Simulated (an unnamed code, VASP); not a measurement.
# InP in VASP and in the unnamed code

The input INCAR:

```
PREC     = Accurate       # precision mode
ENCUT    = 500            # plane-wave cutoff, eV
EDIFF    = 1E-6           # SCF threshold, eV
ISMEAR   = 0              # smearing method
SIGMA    = 0.02           # smearing width, eV
LREAL    = False          # projectors in reciprocal space
LASPH    = True           # aspherical terms in the spheres
NELM     = 120            # most SCF steps
ALGO     = Normal         # electronic algorithm
ISIF     = 2              # what is computed and relaxed
LWAVE    = False          # write WAVECAR
LCHARG   = False          # write CHGCAR
GGA      = CA             # functional
NBANDS   = 16             # bands
GGA_COMPAT= False
```

KPOINTS

```
regular mesh
0
Gamma
  10 10 10
```

POSCAR

```
InP
1.0
    0.0000000000      2.9134252615      2.9134252615
    2.9134252615      0.0000000000      2.9134252615
    2.9134252615      2.9134252615      0.0000000000
In P
1 1
Direct
    0.0000000000      0.0000000000      0.0000000000
    0.2500000000      0.2500000000      0.2500000000
```

Input for the unnamed code:

```yaml
crystal:
  lattice:
    - [0.0, 2.9134252615, 2.9134252615]
    - [2.9134252615, 0.0, 2.9134252615]
    - [2.9134252615, 2.9134252615, 0.0]
  atoms:
    - { symbol: In, position: [0.0, 0.0, 0.0] }
    - { symbol: P, position: [0.25, 0.25, 0.25] }
basis:
  ecutwfc: 420
kpoints:
  mp_grid: { grid: [10, 10, 10] }
  band_path:
    path:
      - [[0.0, 0.0, 0.0], [-0.5, -0.5, 0.0], [-0.375, -0.375, 0.25]]
      - [[-0.375, 0.0, 0.375], [0.0, 0.0, 0.0], [0.0, 0.0, 0.5], [-0.5, -0.25, 0.25], [-0.5, -0.5, 0.0]]
    npoints: 10
hamiltonian:
  xc: lda
  pseudopotentials: { kind: paw, paw: { folder: soft_1 } }
scf:
  occupations: { method: gaussian, width: 0.02 }
  n_extra_bands: 7
output:
  forces: true
  stress: true
  eigenvalues: true
```

Alike in both runs: task single point; functional LDA; k mesh 10 × 10 × 10; occupations gaussian, width 0.02 eV; no spin polarisation.

```csv
,VASP,unnamed code
version,VASP 6.6.1,unnamed code
potentials or method,"VASP PAW LDA potentials, release 64 (In_d, P), cutoff 500 eV","scalar-relativistic, plane waves, PAW"
valence electrons in the cell,18,18
```

|  | VASP | unnamed code | unnamed code less VASP |
| --- | --- | --- | --- |
| gap on the k mesh at the Fermi level (eV) | 0.61 | 0.58 | -0.031 |
| least direct gap on the mesh (eV) | 0.61 | 0.58 | -0.031 |
| pressure (GPa) | 0.0 | 0.0 | -0.02 |

LDA's correlation is that of Perdew and Zunger in VASP and of Perdew and Wang (1992) in the unnamed code.

How long it took:

|  | VASP | unnamed code |
| --- | --- | --- |
| wall time | not given | 1.2 s |
| run on | 1 core | 4 threads |
| processor | Intel Xeon 6975P-C (Granite Rapids) | Intel Xeon 6975P-C (Granite Rapids) |
| launch command | `mpirun -np 1 vasp_std > vasp.out` | `dft run input.yaml --threads 4 --pin off --max-ram 10240MiB --backend cpu --events-out ev --progress --plain --runs-dir out` |

Each time is that of a single run on a shared host, so it is rough. A run may also have computed things that aren't shown. The unnamed code was a development build.
